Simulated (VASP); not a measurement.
# TiAl3F (Pm-3m) in VASP: a series of runs, part 2 of 2

VASP 6.6.1.

## Step 3: Single point, PBE, collinear spin

This run uses another cell than the first one, of 27.18 Å³/atom.

INCAR

```
SYSTEM = TiAl3F
ALGO = Normal
EDIFF = 1E-6
ENCUT = 520
GGA = PE
ISIF = 2
ISMEAR = 0
ISPIN = 2
LASPH = .True.
LCHARG = .True.
LELF = .True.
LMAXMIX = 4
LORBIT = 11
LREAL = .False.
LVHAR = .True.
LWAVE = .False.
MAGMOM = 1 0 0 0 0
NBANDS = 26
NELM = 150
PREC = Accurate
SIGMA = 0.1
```

KPOINTS

```
k-points
0
Gamma
  4 4 4
  0 0 0
```

POSCAR

```
TiAl3F
1.0
    5.1414230356      0.0000000000      0.0000000000
    0.0000000000      5.1414230356      0.0000000000
    0.0000000000      0.0000000000      5.1414230356
Ti Al F
1 3 1
Direct
    0.5000000000      0.5000000000      0.5000000000
    0.0000000000      0.5000000000      0.5000000000
    0.5000000000      0.0000000000      0.5000000000
    0.5000000000      0.5000000000      0.0000000000
    0.0000000000      0.0000000000      0.0000000000
```

Potentials or basis: VASP PAW PBE potentials, release 64 (Ti_sv, Al, F).

Started as:

```console
$ cat potpaw_PBE.64/Ti_sv/POTCAR potpaw_PBE.64/Al/POTCAR potpaw_PBE.64/F/POTCAR > POTCAR
$ mpirun -np 1 vasp_std > vasp.out
```

OUTCAR:

```text
SYSTEM = TiAl3F
   EDIFF = 1E-6
   ENCUT = 520
   GGA = PE
   ISIF = 2
   ISMEAR = 0
   ISPIN = 2
   LASPH = .True.
   LORBIT = 11
   LREAL = .False.
   NELM = 150
   PREC = Accurate

 ion  position               nearest neighbor table
   1  0.500  0.500  0.500-   2 2.57   3 2.57   4 2.57   4 2.57   3 2.57   2 2.57
   2  0.000  0.500  0.500-   1 2.57   1 2.57
   3  0.500  0.000  0.500-   1 2.57   1 2.57
   4  0.500  0.500  0.000-   1 2.57   1 2.57
   5  0.000  0.000  0.000-

  LATTYP: Found a simple cubic cell.
 ALAT       =     5.1414230356

[... 794 lines left out ...]
     0.000000000  5.141423036  0.000000000     0.000000000  0.194498681  0.000000000
     0.000000000  0.000000000  5.141423036     0.000000000  0.000000000  0.194498681

 POSITION                                       TOTAL-FORCE (eV/Angst)
 -----------------------------------------------------------------------------------
      2.57071      2.57071      2.57071         0.000000      0.000000      0.000000
      0.00000      2.57071      2.57071         0.000000      0.000000      0.000000
      2.57071      0.00000      2.57071         0.000000      0.000000      0.000000
      2.57071      2.57071      0.00000         0.000000      0.000000      0.000000
      0.00000      0.00000      0.00000         0.000000      0.000000      0.000000
 -----------------------------------------------------------------------------------
    total drift:                               -0.000000      0.000000     -0.000000

  FREE ENERGIE OF THE ION-ELECTRON SYSTEM (eV)
  ---------------------------------------------------
  free  energy   TOTEN  =       -17.9954723637 eV

  energy  without entropy=      -17.9825829144  energy(sigma->0) =      -17.98902764

 total charge

# of ion       s       p       d       tot
------------------------------------------
    1        2.232   6.129   2.073  10.434
    2        0.548   0.224   0.000   0.772
    3        0.548   0.224   0.000   0.772
    4        0.548   0.224   0.000   0.772
    5        1.740   4.225   0.000   5.965
--------------------------------------------------
tot          5.615  11.026   2.073  18.714

 magnetization (x)

# of ion       s       p       d       tot
------------------------------------------
    1        0.026   0.095   1.619   1.741
    2       -0.013   0.120   0.000   0.107
    3       -0.013   0.120   0.000   0.107
    4       -0.013   0.120   0.000   0.107
    5        0.002   0.197   0.000   0.199
--------------------------------------------------
tot         -0.010   0.653   1.619   2.262
```

Wall time 52 s (1 thread of Intel Xeon 6975P-C (Granite Rapids), shared host); peak memory 0.3 GiB.

Results:

```yaml
Free_energy: -17.9955 eV
Pressure: 0.2 GPa
Net_moment: 4.29 μB per cell
Site_moments: Ti +1.74; Al +0.11; F +0.20 μB
Valence_electrons_inside_the_program's_atomic_spheres: Ti 10.43; Al 0.77; F 5.96
```

Levels at points of the mesh, in eV from the Fermi level:
Spin up:
```tsv
k point	band 14	band 15	band 16	band 17	band 18	band 19
(0.00, 0.00, 0.00)	-0.43	0.32	0.32	0.32	2.72	2.72
(0.50, 0.00, 0.00)	-0.26	-0.21	-0.21	0.35	2.35	2.92
(0.50, 0.50, 0.00)	-0.68	-0.31	-0.31	0.40	2.80	2.97
(0.50, 0.50, 0.50)	-0.66	-0.66	-0.65	-0.65	3.06	3.06
```
Spin down:
| k point | band 9 | band 10 | band 11 | band 12 | band 13 | band 14 | band 15 | band 16 |
| --- | --- | --- | --- | --- | --- | --- | --- | --- |
| (0.00, 0.00, 0.00) | -1.46 | -1.46 | -1.46 | 0.50 | 0.50 | 0.50 | 1.84 | 1.84 |
| (0.50, 0.00, 0.00) | -1.36 | -1.36 | -1.14 | 0.35 | 0.79 | 0.79 | 1.02 | 1.02 |
| (0.50, 0.50, 0.00) | -1.28 | -1.06 | -1.06 | -0.58 | -0.21 | 0.79 | 0.94 | 0.94 |
| (0.50, 0.50, 0.50) | -1.96 | -1.77 | -1.77 | -1.77 | 0.19 | 0.19 | 0.19 | 0.83 |

## Step 4: Relaxation of cell and atoms, PBE, collinear spin

INCAR

```
PREC = Accurate ; ENCUT = 600
EDIFF = 1E-7 ; ISMEAR = 0
SIGMA = 0.1 ; LREAL = False
LASPH = True ; NELM = 150
ALGO = Normal ; ISIF = 3
LWAVE = False ; LCHARG = False
ISPIN = 2 ; MAGMOM = 1 0 0 0 0
LORBIT = 11 ; LMAXMIX = 4
GGA = PE ; IBRION = 2
NSW = 90 ; EDIFFG = -0.04
```

KPOINTS

```
Automatic mesh
0
Gamma
  4 4 4
```

Edit POSCAR of step 3 so:

```diff
@@ -2,5 +2,5 @@
 1.0
-    5.1414230356      0.0000000000      0.0000000000
-    0.0000000000      5.1414230356      0.0000000000
-    0.0000000000      0.0000000000      5.1414230356
+    4.1187695800      0.0000000000      0.0000000000
+    0.0000000000      4.1187695800      0.0000000000
+    0.0000000000      0.0000000000      4.1187695800
 Ti Al F
```

Started as:

```console
$ cat potpaw_PBE.64/Ti_sv/POTCAR potpaw_PBE.64/Al/POTCAR potpaw_PBE.64/F/POTCAR > POTCAR
$ mpirun -np 1 vasp_std > vasp.out
```

It took 2.1 min on 1 thread of Intel Xeon 6975P-C (Granite Rapids), shared host; peak memory 0.26 GiB.

It converged, with:

* Free energy: -17.7610 eV
* Relaxed volume: 25.89 Å³/atom
* Relaxed cell: a = 5.059 Å, b = 5.059 Å, c = 5.059 Å, α = 90.00°, β = 90.00°, γ = 90.00°
* Space group after relaxing (to 0.1 Å): Pm-3m (No. 221)
* Energy gained by relaxing: 1387.1 meV/atom
* Ionic steps: 3
* Pressure after relaxing: 0.1 GPa
* Net moment: 4.34 μB per cell
* Site moments: Ti +1.78; Al +0.11; F +0.21 μB
* Valence electrons inside the program's atomic spheres: Ti 10.49; Al 0.78; F 6.02

Step by step:
```tsv
step	energy change (eV)	largest force (eV/Å)	pressure (GPa)	volume (Å³)
1	0.0000	0.0000	55.17	69.87
2	-6.9349	0.0000	-0.26	130.71
3	-6.9354	0.0000	0.13	129.47
```

Final structure:
```xyz
5
Lattice="5.0589 0.0000 0.0000 0.0000 5.0589 0.0000 0.0000 0.0000 5.0589" Properties=species:S:1:pos:R:3 pbc="T T T"
Ti    2.5295    2.5295    2.5295
Al    0.0000    2.5295    2.5295
Al    2.5295    0.0000    2.5295
Al    2.5295    2.5295    0.0000
F     0.0000    0.0000    0.0000
```

Levels at points of the mesh, in eV from the Fermi level:
Spin up:
```csv
k point,band 14,band 15,band 16,band 17,band 18,band 19
"(0.00, 0.00, 0.00)",-0.41,0.31,0.31,0.31,2.88,2.88
"(0.50, 0.00, 0.00)",-0.24,-0.23,-0.23,0.35,2.37,3.10
"(0.50, 0.50, 0.00)",-0.68,-0.35,-0.35,0.48,2.93,3.09
"(0.50, 0.50, 0.50)",-0.70,-0.70,-0.65,-0.65,3.21,3.21
```
Spin down:
| k point | band 9 | band 10 | band 11 | band 12 | band 13 | band 14 | band 15 | band 16 |
| --- | --- | --- | --- | --- | --- | --- | --- | --- |
| (0.00, 0.00, 0.00) | -1.58 | -1.58 | -1.58 | 0.54 | 0.54 | 0.54 | 1.86 | 1.86 |
| (0.50, 0.00, 0.00) | -1.48 | -1.48 | -1.23 | 0.40 | 0.84 | 0.84 | 1.01 | 1.01 |
| (0.50, 0.50, 0.00) | -1.39 | -1.12 | -1.12 | -0.67 | -0.15 | 0.83 | 0.92 | 0.92 |
| (0.50, 0.50, 0.50) | -1.93 | -1.92 | -1.92 | -1.92 | 0.16 | 0.16 | 0.16 | 0.87 |

Caveat: the k points lie up to 0.31 Å⁻¹ apart in the final cell; the volume moved by over 15 % at a fixed basis, so the end points are rough.

## Step 5: Single point, PBE, collinear spin

This run uses another cell than the first one, of 27.33 Å³/atom.

INCAR

```
PREC = Accurate ; ENCUT = 520
EDIFF = 1E-7 ; ISMEAR = 0
SIGMA = 0.1 ; LREAL = False
LASPH = True ; NELM = 150
ALGO = Normal ; ISIF = 2
LWAVE = False ; LCHARG = False
ISPIN = 2 ; MAGMOM = 1.76 0.2 0.2 0.2 0.23
LORBIT = 11 ; LMAXMIX = 4
GGA = PE ; NBANDS = 26
```

KPOINTS

```
Automatic mesh
0
Gamma
  8 8 8
```

Edit POSCAR of step 4 so:

```diff
@@ -2,5 +2,5 @@
 1.0
-    4.1187695800      0.0000000000      0.0000000000
-    0.0000000000      4.1187695800      0.0000000000
-    0.0000000000      0.0000000000      4.1187695800
+    5.1508250847      0.0000000000      0.0000000000
+    0.0000000000      5.1508250847      0.0000000000
+    0.0000000000      0.0000000000      5.1508250847
 Ti Al F
```

Started as:

```console
$ cat potpaw_PBE.64/Ti_sv/POTCAR potpaw_PBE.64/Al/POTCAR potpaw_PBE.64/F/POTCAR > POTCAR
$ mpirun -np 1 vasp_std > vasp.out
```

Wall time 2.5 min (1 thread of Intel Xeon 6975P-C (Granite Rapids), shared host); peak memory 0.4 GiB.

It converged, with:

```yaml
Free_energy: -17.9861 eV
Pressure: 0.0 GPa
Band_gap_on_the_k_mesh: zero (filled and empty bands overlap)
Net_moment: 3.98 μB per cell
Site_moments: Ti +1.64; Al +0.10; F +0.20 μB
Valence_electrons_inside_the_program's_atomic_spheres: Ti 10.42; Al 0.77; F 5.96
```

Levels at points of the mesh, in eV from the Fermi level:
Spin up:
```tsv
k point	band 14	band 15	band 16	band 17	band 18	band 19
(0.00, 0.00, 0.00)	-0.41	0.32	0.32	0.32	2.69	2.69
(0.50, 0.00, 0.00)	-0.23	-0.20	-0.20	0.36	2.38	2.93
(0.50, 0.50, 0.00)	-0.68	-0.29	-0.29	0.43	2.78	2.98
(0.50, 0.50, 0.50)	-0.65	-0.65	-0.65	-0.65	3.05	3.05
```
Spin down:
| k point | band 9 | band 10 | band 11 | band 12 | band 13 | band 14 | band 15 | band 16 |
| --- | --- | --- | --- | --- | --- | --- | --- | --- |
| (0.00, 0.00, 0.00) | -1.46 | -1.46 | -1.46 | 0.45 | 0.45 | 0.45 | 1.75 | 1.75 |
| (0.50, 0.00, 0.00) | -1.35 | -1.35 | -1.14 | 0.27 | 0.73 | 0.73 | 0.95 | 0.95 |
| (0.50, 0.50, 0.00) | -1.27 | -1.06 | -1.06 | -0.61 | -0.28 | 0.71 | 0.87 | 0.87 |
| (0.50, 0.50, 0.50) | -2.03 | -1.77 | -1.77 | -1.77 | 0.15 | 0.15 | 0.15 | 0.74 |

## Step 6: Overview

| task | cell | k mesh | cutoff (eV) | gap on the mesh (eV) | pressure (GPa) | moment (μB) |
| --- | --- | --- | --- | --- | --- | --- |
| single point | a = 4.119 Å, 5 atoms | 4 × 4 × 4 | 520 | none | 55.2 | 1.62 |
| single point | a = 5.141 Å, 5 atoms | 4 × 4 × 4 | 520 | none | 0.2 | 4.29 |
| relaxation of cell and atoms | relaxed from a = 4.119 Å, 5 atoms | 4 × 4 × 4 | 600 | none | 0.1 | 4.34 |
| single point | a = 5.151 Å, 5 atoms | 8 × 8 × 8 | 520 | none | 0.0 | 3.98 |

Alike in all rows: level PBE; potentials or basis VASP PAW PBE potentials, release 64 (Ti_sv, Al, F); spin collinear; smearing gaussian 0.1 eV.

Caveats: some runs use coarse meshes; the volume moved by over 15 % at a fixed basis, so the end points are rough (at least some runs).

Absolute energies hang on the potentials; compare differences alone.
